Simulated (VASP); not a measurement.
Here is a VASP 6.6.1 calculation.

INCAR

```
ALGO = Fast
EDIFF = 1E-8
ENCUT = 600
GGA = PE
IBRION = 6
ISIF = 3
ISMEAR = -1
LASPH = T
LCHARG = F
LREAL = F
LWAVE = F
NELM = 60
NFREE = 2
NSW = 1
POTIM = 0.015
PREC = Accurate
SIGMA = 0.05
```

The input KPOINTS:

```
k-points
0
Gamma
  5 5 5
```

The input POSCAR:

```
Sn
1.0
    0.0000000000      3.2333428000      3.2333428000
    3.2333428000      0.0000000000      3.2333428000
    3.2333428000      3.2333428000      0.0000000000
Sn
2
Direct
    0.7500000000      0.7500000000      0.7500000000
    0.5000000000      0.5000000000      0.5000000000
```

Potentials or basis: VASP PAW PBE potentials, release 64 (Sn_d).

The run is started by

```console
$ cat potpaw_PBE.64/Sn_d/POTCAR > POTCAR
$ mpirun -np 1 vasp_std > vasp.out
```

Q: Estimate the elastic constants C11, C12, C44.

A: 72, 45, 7 GPa.

Q: What does it give for the Voigt bulk modulus?

A: 54 GPa.

Q: What does it give for the highest phonon frequency at Γ?

A: 185 cm⁻¹.

Clamped-ion elastic tensor (GPa):
```
72 45 45  0  0  0
45 72 45  0  0  0
45 45 72  0  0  0
 0  0  0 47  0  0
 0  0  0  0 47  0
 0  0  0  0  0 47
```

On the elastic constants: the cell is under a pressure of 4.0 GPa, the mean of the first three numbers on OUTCAR's first "in kB" line. By the convention of its IBRION = 6 tables, VASP leaves the pressure out of the nine constants of the upper-left block (C11, C12, …, C33). The slopes of stress against strain, which give the moduli and decide stability, include it. So 4.0 GPa was added to those nine, and the others, such as C44, are unchanged. That makes C11 72 GPa in place of 68, and the Voigt bulk modulus 54 GPa in place of 50.

Caveat: the cell is under stress, which shifts elastic constants.

Timing: the PBE elastic-constant run behind this (2 atoms in its input) took 21 min of wall time on one MPI rank of Intel Xeon 8259CL. The host was shared with other jobs, which can slow a run.
